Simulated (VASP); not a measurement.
Wanted: the native input for a VASP 6.6.1 run.

* Task: single point
* Functional: LDA
* Potentials or basis: VASP PAW LDA potentials, release 64 (In_d, P)
* Cutoff: 520 eV
* k mesh: 4 × 4 × 4
* Occupations: gaussian, width 0.01 eV
* Spin: no spin polarisation
* Dipole correction: no
* Further INCAR settings: ALGO = Normal; EDIFF = 1e-06; NBANDS = 16

The structure of InP lies in POSCAR:

```
InP
1.0
    0.0081000000      3.0755200000      2.9481400000
    2.9108200000      0.0869400000      2.8693000000
    2.9355600000      3.0214200000      0.0622000000
In P
1 1
Direct
    0.9929800000      0.0345700000      0.9994200000
    0.2163400000      0.2740300000      0.2830000000
```

These files were run (other wordings do the same):

INCAR

```
SYSTEM = InP
PREC = Accurate
ENCUT = 520
EDIFF = 1E-6
ISMEAR = 0
SIGMA = 0.01
LREAL = .FALSE.
LASPH = .TRUE.
NELM = 60
ALGO = Normal
ISIF = 2
LWAVE = .FALSE.
LCHARG = .TRUE.
LELF = .TRUE.
LVHAR = .TRUE.
NBANDS = 16
```

KPOINTS

```
regular mesh
0
G
  4 4 4
  0 0 0
```

Potentials or basis: VASP PAW LDA potentials, release 64 (In_d, P).

The run is started by

```console
$ cat potpaw_LDA.64/In_d/POTCAR potpaw_LDA.64/P/POTCAR > POTCAR
$ mpirun -np 1 vasp_std > vasp.out
```

Results of the run:

```
Pressure               : -0.3 GPa
Largest force          : 1.281 eV/Å
Band gap on the k mesh : 0.34 eV
```

Caveat: the k points lie up to 0.47 Å⁻¹ apart; spin-orbit coupling is left out, which moves the levels of the heavy elements; forces of over 1 eV/Å act on the atoms, so gaps and moduli don't describe the material at rest.

It took 35 s on 1 thread of Intel Xeon 8259CL (shared host), peak memory 0.17 GiB.
